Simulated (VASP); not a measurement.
# Si (I4/mmm) in VASP: a series of runs, part 2 of 2

VASP 6.6.1. Earlier steps stand in the parts before.

**5. Single point, r2SCAN (strain +0.015 along x and y, -0.015 along z)**

POSCAR reads:

```
Si
1.0
   -3.3753259543      3.3753259543      1.8935498751
    3.3753259543     -3.3753259543      1.8935498751
    3.3753259543      3.3753259543     -1.8935498751
Si
4
Direct
    0.1788010600      0.1788010600      0.3576021200
    0.8211989400      0.8211989400      0.6423978800
    0.1788010600      0.8211989400      0.0000000000
    0.8211989400      0.1788010600      0.0000000000
```

INCAR.step1 reads:

```
PREC = Accurate
ENCUT = 520
ISMEAR = 0
SIGMA = 0.03
LREAL = False
LASPH = True
NELM = 100
NBANDS = 16
GGA = PE
ALGO = Normal
EDIFF = 1E-4
LWAVE = True
LCHARG = False
```

INCAR.step2 reads:

```
PREC = Accurate
ENCUT = 520
EDIFF = 1E-6
ISMEAR = 0
SIGMA = 0.03
LREAL = False
LASPH = True
NELM = 100
ALGO = Normal
ISIF = 2
LWAVE = False
LCHARG = True
METAGGA = R2SCAN
LMIXTAU = True
LELF = True
LVHAR = True
NBANDS = 16
ISTART = 1
```

KPOINTS reads:

```
regular mesh
0
Gamma
  10 10 10
```

Run with:

```bash
$ cat potpaw_PBE.64/Si/POTCAR > POTCAR
$ cp INCAR.step1 INCAR
$ mpirun -np 1 vasp_std > vasp.out
$ cp INCAR.step2 INCAR
$ mpirun -np 1 vasp_std > vasp.out
```

Wall time 5 min (1 thread of Intel Xeon Platinum 8559C (Emerald Rapids), shared host); peak memory 0.3 GiB.

It converged, with:

```yaml
Free_energy: -34.5964 eV
Pressure: -1.2 GPa
Largest_force: 0.322 eV/Å
Band_gap_on_the_k_mesh: 0.61 eV, indirect (least direct gap 0.99 eV)
```

Forces in eV/Å, atoms in the order of the input:
```
Si  -0.227 -0.227  0.000
Si   0.227  0.227  0.000
Si   0.227 -0.227  0.000
Si  -0.227  0.227  0.000
```

Stress tensor (GPa, compression positive):
```
-3.00  0.00  0.00
 0.00 -3.00  0.00
 0.00  0.00  2.35
```

Levels at points of the mesh, in eV from the valence-band top:
| k point | band 6 | band 7 | band 8 | band 9 | band 10 | band 11 |
| --- | --- | --- | --- | --- | --- | --- |
| (0.00, 0.00, 0.00) | -1.36 | -1.36 | -0.47 | 1.73 | 1.73 | 1.92 |
| (0.50, 0.00, 0.00) | -3.50 | -2.36 | -1.54 | 1.08 | 2.58 | 3.29 |
| (0.50, 0.50, 0.00) | -2.00 | -1.83 | -1.48 | 2.17 | 2.21 | 2.45 |
| (0.50, 0.50, 0.50) | -0.12 | 0.00 | 0.00 | 0.99 | 3.48 | 3.63 |

Caveat: the cell differs from its parent crystal (strain +0.015 along x and y, -0.015 along z); the PAW data sets were made with another functional, which shifts forces and pressure a little. A k mesh can miss the band edges.

**6. Single point, r2SCAN (strain +0.000 along x and y, +0.030 along z)**

POSCAR reads:

```
Si
1.0
   -3.3254442900      3.3254442900      1.9800572298
    3.3254442900     -3.3254442900      1.9800572298
    3.3254442900      3.3254442900     -1.9800572298
Si
4
Direct
    0.1788010600      0.1788010600      0.3576021200
    0.8211989400      0.8211989400      0.6423978800
    0.1788010600      0.8211989400      0.0000000000
    0.8211989400      0.1788010600      0.0000000000
```

INCAR.step1 reads:

```
PREC     = Accurate       # precision mode
ENCUT    = 520            # plane-wave cutoff, eV
ISMEAR   = 0              # smearing method
SIGMA    = 0.03           # smearing width, eV
LREAL    = False          # projectors in reciprocal space
LASPH    = True           # aspherical terms in the spheres
NELM     = 60             # most SCF steps
NBANDS   = 16             # bands
GGA      = PE             # functional
ALGO     = Normal         # electronic algorithm
EDIFF    = 1E-4           # SCF threshold, eV
LWAVE    = True           # write WAVECAR
LCHARG   = False          # write CHGCAR
```

INCAR.step2 reads:

```
PREC     = Accurate       # precision mode
ENCUT    = 520            # plane-wave cutoff, eV
EDIFF    = 1E-7           # SCF threshold, eV
ISMEAR   = 0              # smearing method
SIGMA    = 0.03           # smearing width, eV
LREAL    = False          # projectors in reciprocal space
LASPH    = True           # aspherical terms in the spheres
NELM     = 60             # most SCF steps
ALGO     = Normal         # electronic algorithm
ISIF     = 2              # what is computed and relaxed
LWAVE    = False          # write WAVECAR
LCHARG   = False          # write CHGCAR
METAGGA  = R2SCAN         # meta-GGA
LMIXTAU  = True         
NBANDS   = 16             # bands
ISTART   = 1
```

KPOINTS reads:

```
Automatic mesh
0
Gamma
  10 10 10
```

Potentials or basis: VASP PAW PBE potentials, release 64 (Si).

Run with:

```bash
$ cat potpaw_PBE.64/Si/POTCAR > POTCAR
$ cp INCAR.step1 INCAR
$ mpirun -np 1 vasp_std > vasp.out
$ cp INCAR.step2 INCAR
$ mpirun -np 1 vasp_std > vasp.out
```

OUTCAR:

```text
PREC = Accurate
   ENCUT = 520
   EDIFF = 1E-7
   ISMEAR = 0
   LREAL = False
   LASPH = True
   NELM = 60
   ISIF = 2
   METAGGA = R2SCAN
   ISTART = 1

 ion  position               nearest neighbor table
   1  0.179  0.179  0.358-   3 2.38   4 2.38   2 2.39   2 2.39
   2  0.821  0.821  0.642-   3 2.38   4 2.38   1 2.39   1 2.39
   3  0.179  0.821  0.000-   1 2.38   2 2.38   4 2.39   4 2.39
   4  0.821  0.179  0.000-   1 2.38   2 2.38   3 2.39   3 2.39

  LATTYP: Found a body centered tetragonal cell.
 ALAT       =     6.6508885800
 C/A-ratio  =     0.5954263723

  Lattice vectors:

 A1 = (  -3.3254442900,   3.3254442900,   1.9800572298)
 A2 = (   3.3254442900,  -3.3254442900,   1.9800572298)
 A3 = (   3.3254442900,   3.3254442900,  -1.9800572298)

Analysis of symmetry for initial positions (statically):
=====================================================================
 Subroutine PRICEL returns:
 Original cell was already a primitive cell.

 Routine SETGRP: Setting up the symmetry group for a
 body centered tetragonal supercell.

 Subroutine GETGRP returns: Found 16 space group operations
 (whereof 16 operations were pure point group operations)
 out of a pool of 16 trial point group operations.

The static configuration has the point symmetry D_4h.

Analysis of symmetry for dynamics (positions and initial velocities):
=====================================================================
 Subroutine PRICEL returns:
 Original cell was already a primitive cell.

 Routine SETGRP: Setting up the symmetry group for a
 body centered tetragonal supercell.

 Subroutine GETGRP returns: Found 16 space group operations
 (whereof 16 operations were pure point group operations)
 out of a pool of 16 trial point group operations.

The dynamic configuration has the point symmetry D_4h.

 Subroutine INISYM returns: Found 16 space group operations
 (whereof 16 operations are pure point group operations),
 and found     1 'primitive' translations

----------------------------------------------------------------------------------------

                                     Primitive cell

  volume of cell :      87.5865

  direct lattice vectors                    reciprocal lattice vectors
    -3.325444290  3.325444290  1.980057230     0.000000000  0.150355849  0.252517954
     3.325444290 -3.325444290  1.980057230     0.150355849  0.000000000  0.252517954
     3.325444290  3.325444290 -1.980057230     0.150355849  0.150355849  0.000000000

  length of vectors
     5.102723399  5.102723399  5.102723399     0.293891474  0.293891474  0.212635281

  position of ions in fractional coordinates (direct lattice)
     0.178801060  0.178801060  0.357602120
     0.821198940  0.821198940  0.642397880
     0.178801060  0.821198940  0.000000000
     0.821198940  0.178801060  0.000000000

  ion indices of the primitive-cell ions
   primitive index   ion index
                 1           1
                 2           2
                 3           3
                 4           4

----------------------------------------------------------------------------------------

 KPOINTS: Automatic mesh

Automatic generation of k-mesh.
 Grid dimensions read from file:
[... 23 lines left out ...]
  0.100000  0.000000 -0.000000      8.000000
  0.200000  0.000000 -0.000000      8.000000
  0.300000 -0.000000  0.000000      8.000000
  0.400000 -0.000000  0.000000      8.000000
  0.500000  0.000000  0.000000      4.000000
[... 16 lines left out ...]
  0.300000  0.300000  0.000000      8.000000
  0.400000  0.300000  0.000000     16.000000
 [... further k-points ...]
   k-points           NKPTS =    102   k-points in BZ     NKDIM =    102   number of bands    NBANDS=     16
   number of dos      NEDOS =    301   number of ions     NIONS =      4
   total plane-waves  NPLWV =  64000
   dimension x,y,z NGX =    40 NGY =   40 NGZ =   40
   dimension x,y,z NGXF=    80 NGYF=   80 NGZF=   80
   ions per type =               4
   NGX,Y,Z   is equivalent  to a cutoff of  13.03, 13.03, 13.03 a.u.
   NGXF,Y,Z  is equivalent  to a cutoff of  26.06, 26.06, 26.06 a.u.
 SYSTEM =  unknown system
   PREC   = accura    normal or accurate (medium, high low for compatibility)
   ISTART =      1    job   : 0-new  1-cont  2-samecut
   ICHARG =      0    charge: 1-file 2-atom 10-const
   ISPIN  =      1    spin polarized calculation?
   LNONCOLLINEAR =      F non collinear calculations
   LSORBIT =      F    spin-orbit coupling
   LASPH  =      T    aspherical Exc in radial PAW
   ENCUT  =  520.0 eV  38.22 Ry    6.18 a.u.   9.49  9.49  9.49*2*pi/ulx,y,z
   NELM   =     60;   NELMIN=  2; NELMDL=  0     # of ELM steps
   EDIFF  = 0.1E-06   stopping-criterion for ELM
   LREAL  =      F    real-space projection
   EDIFFG = 0.1E-05   stopping-criterion for IOM
   NSW    =      0    number of steps for IOM
   IBRION =     -1    ionic relax: 0-MD 1-quasi-New 2-CG
   NFREE  =      0    steps in history (QN), initial steepest desc. (CG)
   ISIF   =      2    stress and relaxation
   ISYM   =      2    0-nonsym 1-usesym 2-fastsym
   POTIM  = 0.5000    time-step for ionic-motion
   TEBEG  =    0.0;   TEEND  =   0.0 temperature during run
   PSTRESS=    0.0 pullay stress
   NELECT =      16.0000    total number of electrons
   NUPDOWN=      -1.0000    fix difference up-down
   EMIN   =  10.00;   EMAX   =-10.00  energy-range for DOS
   EFERMI =   0.00;   METHOD = LEGACY
   ISMEAR =     0;   SIGMA  =   0.03  broadening in eV -4-tet -1-fermi 0-gaus
   EFERMI_NEDOS =   21; number of points for ismear=-14 and -15
   IALGO  =     38    algorithm
   IMIX   =      4    mixing-type and parameters
     AMIX     =   0.40;   BMIX     =  1.00
     AMIX_MAG =   1.60;   BMIX_MAG =  1.00
  volume/ion in A,a.u.               =      21.90       147.77
  Fermi-wavevector in a.u.,A,eV,Ry     =   0.928900  1.755367 11.739867  0.862856
  Thomas-Fermi vector in A             =   2.055126
   LORBIT       =      0    0 simple, 1 ext, 2 COOP (PROOUT), +10 PAW based schemes
   METAGGA = R2SCAN    functional components
   LHFCALC =     F    Hartree Fock is set to
   AEXX    =    0.0000 exact exchange contribution
   IVDW    =     0    specifies the selected vdW correction
   LEPSILON=     F    determine dielectric tensor
   LRPA    =     F    only Hartree local field effects (RPA)
 non-spin polarized calculation
 Gauss-broadening in eV      SIGMA  =   0.03
  energy-cutoff  :      520.00
  volume of cell :       87.59
 maximum number of plane-waves:      2391
 NGX is ok and might be reduce to    40
   NGX = 19   NGY = 19   NGZ = 19

 number of electron      16.0000000 magnetization

 Free energy of the ion-electron system (eV)
  ---------------------------------------------------
  ext. energy  EPLUGINS =         0.00000000
  ---------------------------------------------------
  free energy    TOTEN  =       -34.57714749 eV

  energy without entropy =      -34.57714749  energy(sigma->0) =      -34.57714749

 E-fermi :   5.2563     XC(G=0):  -9.4199

 val. band max:        5.1285864850   @ k =   0.5000   0.5000   0.5000
 cond. band min:       5.3868764141   @ k =   0.5000   0.5000   0.5000
 fundamental gap:      0.2582899291
 Fermi energy:         5.2563082874

 k-point     1 :       0.0000    0.0000    0.0000
  band No.  band energies     occupation
      1      -7.3466      2.00000
      2      -2.7839      2.00000
      3      -0.6408      2.00000
      4      -0.6408      2.00000
      5       1.2474      2.00000
      6       3.4057      2.00000
[... 433 lines left out ...]
      3      -2.2926      2.00000
      4      -0.1362      2.00000
      5       0.8464      2.00000
      6       2.0708      2.00000
[... 8 lines left out ...]
     15      11.5441      0.00000
     16      11.9246      0.00000

 [... further k-points ...]

------------------------ aborting loop because EDIFF is reached ----------------------------------------

  FORCE on cell =-STRESS in cart. coord.  units (eV):
  Direction    XX          YY          ZZ          XY          YZ          ZX
  --------------------------------------------------------------------------------------
  -------------------------------------------------------------------------------------
  Total       -0.4409201     -0.4409201     -3.4100760      0.0000000      0.0000000      0.0000000
  in kB       -8.0655394     -8.0655394    -62.3788778      0.0000000      0.0000000      0.0000000
  external PRESSURE =     -26.1699856 kB  Pullay stress =       0.0000000 kB

 VOLUME and BASIS-vectors are now :
 -----------------------------------------------------------------------------
  energy-cutoff  :      520.00
  volume of cell :       87.59
      direct lattice vectors                 reciprocal lattice vectors
    -3.325444290  3.325444290  1.980057230     0.000000000  0.150355849  0.252517954
     3.325444290 -3.325444290  1.980057230     0.150355849  0.000000000  0.252517954
     3.325444290  3.325444290 -1.980057230     0.150355849  0.150355849  0.000000000

 POSITION                                       TOTAL-FORCE (eV/Angst)
 -----------------------------------------------------------------------------------
      1.18919      1.18919     -0.00000         0.174563      0.174563      0.000000
      2.13626      2.13626      1.98006        -0.174563     -0.174563     -0.000000
      2.13626     -2.13626      1.98006        -0.174563      0.174563     -0.000000
     -2.13626      2.13626      1.98006         0.174563     -0.174563      0.000000
 -----------------------------------------------------------------------------------
    total drift:                               -0.000000     -0.000000      0.000000

  FREE ENERGIE OF THE ION-ELECTRON SYSTEM (eV)
  ---------------------------------------------------
  free  energy   TOTEN  =       -34.5771474907 eV

  energy  without entropy=      -34.5771474907  energy(sigma->0) =      -34.57714749
```

It took 5.8 min on 1 thread of Intel Xeon Platinum 8559C (Emerald Rapids), shared host; peak memory 0.3 GiB.

What came out:

```yaml
Free_energy: -34.5771 eV
Pressure: -2.6 GPa
Largest_force: 0.247 eV/Å
Band_gap_on_the_k_mesh: 0.26 eV, direct
```

Forces on the atoms (eV/Å):
```
Si   0.175  0.175  0.000
Si  -0.175 -0.175  0.000
Si  -0.175  0.175  0.000
Si   0.175 -0.175  0.000
```

Levels at points of the mesh, in eV from the valence-band top:
```
           k point  band 4  band 5  band 6  band 7  band 8  band 9  band 10  band 11  band 12  band 13
(0.00, 0.00, 0.00)   -5.77   -3.88   -1.72   -1.72   -0.69    1.32     1.77     1.77     2.46     2.46
(0.50, 0.00, 0.00)   -6.26   -4.47   -3.56   -2.53   -1.42    1.08     2.73     3.34     3.78     4.54
(0.50, 0.50, 0.00)   -5.14   -2.90   -2.28   -1.87   -1.79    1.56     1.90     2.17     4.39     4.45
(0.50, 0.50, 0.50)   -5.11   -3.29   -0.33    0.00    0.00    0.26     3.24     3.96     4.52     4.54
```

Caveat: the cell differs from its parent crystal (strain +0.000 along x and y, +0.030 along z); the PAW data sets were made with another functional, which shifts forces and pressure a little. A k mesh can miss the band edges.

**7. Summary**

| cell | gap on the mesh (eV) | pressure (GPa) | largest force (eV/Å) |
| --- | --- | --- | --- |
| a = 5.038 Å, angles 98.9, 98.9, 133.7°, 4 atoms | 0.04 | 0.0 | 0.50 |
| a = 5.125 Å, angles 97.6, 97.6, 137.3°, 4 atoms | 0.60 | 0.3 | 0.48 |
| a = 5.092 Å, angles 98.4, 98.4, 134.9°, 4 atoms | 0.42 | -1.4 | 0.13 |
| a = 5.135 Å, angles 97.8, 97.8, 136.7°, 4 atoms | 0.61 | -1.2 | 0.32 |
| a = 5.103 Å, angles 98.7, 98.7, 134.3°, 4 atoms | 0.26 | -2.6 | 0.25 |

Alike in all rows: task single point; level r2SCAN; potentials or basis VASP PAW PBE potentials, release 64 (Si); no spin polarisation; k mesh 10 × 10 × 10; cutoff (eV) 520; smearing gaussian 0.03 eV.

Caveats: the PAW data sets were made with another functional, which shifts forces and pressure a little.

Total energies depend on the potentials used, so only differences within one code and one set of settings carry meaning.
